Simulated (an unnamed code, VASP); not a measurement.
Two plane-wave programs on Si3Sn

```xyz
4
Lattice="2.0239 1.1685 6.6337 -2.0239 1.1685 6.6337 0.0000 -2.3370 6.6337" Properties=species:S:1:pos:R:3 pbc="T T T"
Si    2.0239    1.1685    6.7557
Si    0.0000    0.0000    9.8149
Si    0.0000    0.0000    7.4697
Sn    0.0000    0.0000   17.4200
```

Alike in both runs: task single point; functional r2SCAN; k mesh 8 × 8 × 8; no spin polarisation.

|  | VASP | unnamed code |
| --- | --- | --- |
| version | VASP 6.6.1 | unnamed code |
| potentials or method | VASP PAW PBE potentials, release 64 (Si, Sn_d) | plane waves, PAW |
| plane-wave cutoff (eV) | 520 | 500 |
| occupations | gaussian, width 0.01 eV | fixed |
| valence electrons in the cell | 26 | 26 |

VASP gave:

| Item | Value |
| --- | --- |
| gap on the k mesh at the Fermi level (eV) | 0.39 |
| pressure (GPa) | -0.2 |
| traceless stress, the component that is largest in VASP (GPa) | 0.09 |
| rms of the force components (eV/Å) | 0.003 |

Question: What did the unnamed code give for the same quantities?

Answer: gap on the k mesh at the Fermi level (eV): 0.38; pressure (GPa): 0.0; traceless stress, the component that is largest in VASP (GPa): 0.09; rms of the force components (eV/Å): 0.003.

VASP's potentials were made for PBE, not for r2SCAN. Atom by atom the forces differ by 0.003 eV/Å (rms over components).

Time and hardware:

- unnamed code: 7.8 s of wall time on 2 threads of an Intel Xeon 6975P-C (Granite Rapids), started by `dft run input.yaml --threads 2 --pin off --max-ram 2764MiB --backend cpu --events-out ev --progress --plain --runs-dir out`.

Each time is that of a single run on a host shared with other jobs, which can slow it. A run may also have computed things that aren't shown. The unnamed code was a development build.
